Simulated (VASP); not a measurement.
Runs of VASP 6.6.1 on Mo. The structure is that of space group Im-3m (No. 229), or close to it. The cells are those of the table. 

```csv
cell,gap on the mesh (eV),pressure (GPa)
"a = 2.611 Å, angles 109.5°, 1 atom",none,(b)
"a = 2.721 Å, angles 109.5°, 1 atom",none,-7.1
"a = 2.695 Å, angles 109.5°, 1 atom",none,1.2
"a = 2.748 Å, angles 109.5°, 1 atom",none,(a)
"a = 2.773 Å, angles 109.5°, 1 atom",none,-20.2
```

Alike in all rows: task single point; level LDA; potentials or basis VASP PAW LDA potentials, release 64 (Mo_sv); no spin polarisation; k mesh 18 × 18 × 18; cutoff (eV) 500; smearing gaussian 0.1 eV.

Q: Fill in the values left out.

A: (a) -14.2; (b) 35.5.

Caveats: the cell stands under tension (at least some runs); the cell stands under pressure (at least some runs).

A k mesh can miss the band edges, and the runs leave out spin-orbit coupling on Mo.

A gap of «none» marks levels without a gap at the run's occupations.

Time and hardware: 5 timed runs behind this (LDA single point) took 11 to 31 s of wall time each (median 17 s), on one MPI rank of Intel Xeon (Emerald Rapids) or Intel Xeon 8481C. Launch command: `mpirun -np 1 vasp_std > vasp.out`. The hosts were shared with other jobs, which can slow a run.
